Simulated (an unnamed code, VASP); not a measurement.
# CoSn3: VASP beside the unnamed code

Contents of INCAR:

```
SYSTEM = CoSn3
PREC     = Accurate       ! precision mode
ENCUT    = 520            ! plane-wave cutoff, eV
EDIFF    = 1E-6           ! SCF threshold, eV
ISMEAR   = 0              ! smearing method
SIGMA    = 0.1            ! smearing width, eV
LREAL    = .FALSE.        ! projectors in reciprocal space
LASPH    = .TRUE.         ! aspherical terms in the spheres
NELM     = 150            ! most SCF steps
ALGO     = Normal         ! electronic algorithm
ISIF     = 2              ! what is computed and relaxed
LWAVE    = .FALSE.        ! write WAVECAR
LCHARG   = .FALSE.        ! write CHGCAR
ISPIN    = 2              ! spin polarisation
MAGMOM   = 0 0 0 2        ! initial moments
LORBIT   = 11             ! projections on sites
LMAXMIX  = 4              ! l up to which the mixer works
GGA      = PE             ! functional
NBANDS   = 38             ! bands
```

The input KPOINTS:

```
Automatic mesh
0
G
  10 10 10
  0 0 0
```

The input POSCAR:

```
CoSn3
1.0
    0.0000000000      3.5491965900      3.5491965900
    3.5491965900      0.0000000000      3.5491965900
    3.5491965900      3.5491965900      0.0000000000
Sn Co
3 1
Direct
    0.2500000000      0.2500000000      0.2500000000
    0.7500000000      0.7500000000      0.7500000000
    0.5000000000      0.5000000000      0.5000000000
    0.0000000000      0.0000000000      0.0000000000
```

Input for the unnamed code:

```yaml
crystal:
  lattice:
    - [0.0, 3.5491966044, 3.5491966044]
    - [3.5491966044, 0.0, 3.5491966044]
    - [3.5491966044, 3.5491966044, 0.0]
  atoms:
    - { symbol: Sn, position: [0.25, 0.25, 0.25] }
    - { symbol: Sn, position: [0.75, 0.75, 0.75] }
    - { symbol: Sn, position: [0.5, 0.5, 0.5] }
    - { symbol: Co, position: [0.0, 0.0, 0.0], spin: 2.0 }
basis:
  ecutwfc: 420
kpoints:
  mp_grid: { grid: [10, 10, 10] }
hamiltonian:
  xc: pbe
scf:
  occupations: { method: gaussian, width: 0.1 }
  lower_state_search: "off"
output:
  forces: true
  stress: true
  eigenvalues: true
  populations: true
  write_density: true
  write_potential: true
  elf: true
  volumetric_format: npy
magnetization:
  spin_polarized: true
```

Alike in both runs: task single point; functional PBE; k mesh 10 × 10 × 10; occupations gaussian, width 0.1 eV; collinear spin.

|  | VASP | unnamed code |
| --- | --- | --- |
| version | VASP 6.6.1 | unnamed code |
| potentials or method | VASP PAW PBE potentials, release 64 (Sn_d, Co), cutoff 520 eV | scalar-relativistic, plane waves, PAW |
| valence electrons in the cell | 51 | 59 |

The unnamed code gave:

```
gap on the k mesh at the Fermi level (eV)                     : none
pressure (GPa)                                                : 0.0
net moment per atom (μB)                                      : 0.24
size of the moment on the site where the two differ most (μB) : 1.23
```

Task: Estimate VASP's values.

Result: gap on the k mesh at the Fermi level (eV): none; pressure (GPa): 0.0; net moment per atom (μB): 0.24; size of the moment on the site where the two differ most (μB): 1.21.

Site moments also hang on the region over which each program counts them. A gap of «none» marks a metal or a gap that the smearing closes. VASP's potentials hold 51 valence electrons a cell and the unnamed code's 59, so a difference there can come from the potentials and not from the codes.

Run times:

- unnamed code: 39 s of wall time on 1 thread of an Arm Neoverse V2, started by `dft run input.yaml --threads 1 --pin off --max-ram 2560MiB --backend cpu --events-out ev --progress --plain --runs-dir out`.

Each run was timed once on a host shared with other jobs, which can slow it. A time includes anything else that the run computed. The unnamed code was a development build. These times show the scale of the cost.
